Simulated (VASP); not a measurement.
Here is a VASP 6.6.1 calculation.

Contents of INCAR:

```
PREC = Accurate ; ENCUT = 500
EDIFF = 1E-6 ; ISMEAR = 0
SIGMA = 0.1 ; LREAL = F
LASPH = T ; NELM = 120
ALGO = Normal ; ISIF = 2
LWAVE = F ; LCHARG = F
GGA = PE ; NBANDS = 14
GGA_COMPAT = F
```

File KPOINTS:

```
regular mesh
0
Gamma
  6 6 4
```

The input POSCAR:

```
P
1.0
    3.4251782700      0.0000000000      0.0000000000
   -1.7125891300      2.9662913900      0.0000000000
    0.0000000000      0.0000000000      3.8496423400
P
3
Direct
    0.0000000000      0.5000000000      0.6666666700
    0.5000000000      0.5000000000      0.3333333300
    0.5000000000      0.0000000000      0.0000000000
```

Potentials or basis: VASP PAW PBE potentials, release 64 (P).

Command:

```bash
$ cat potpaw_PBE.64/P/POTCAR > POTCAR
$ mpirun -np 1 vasp_std > vasp.out
```

Question: Predict the pressure.

Answer: 31.7 GPa.

Stress tensor (GPa, compression positive):
```
24.05  0.00  0.00
 0.00 24.05  0.00
 0.00  0.00 47.11
```

Caveat: the k points lie up to 0.41 Å⁻¹ apart.

Time and hardware: the PBE single point behind this (3 atoms in its input) took 38 s (wall time) on one MPI rank of Intel Xeon 8259CL. The host was shared, so the time is rough.
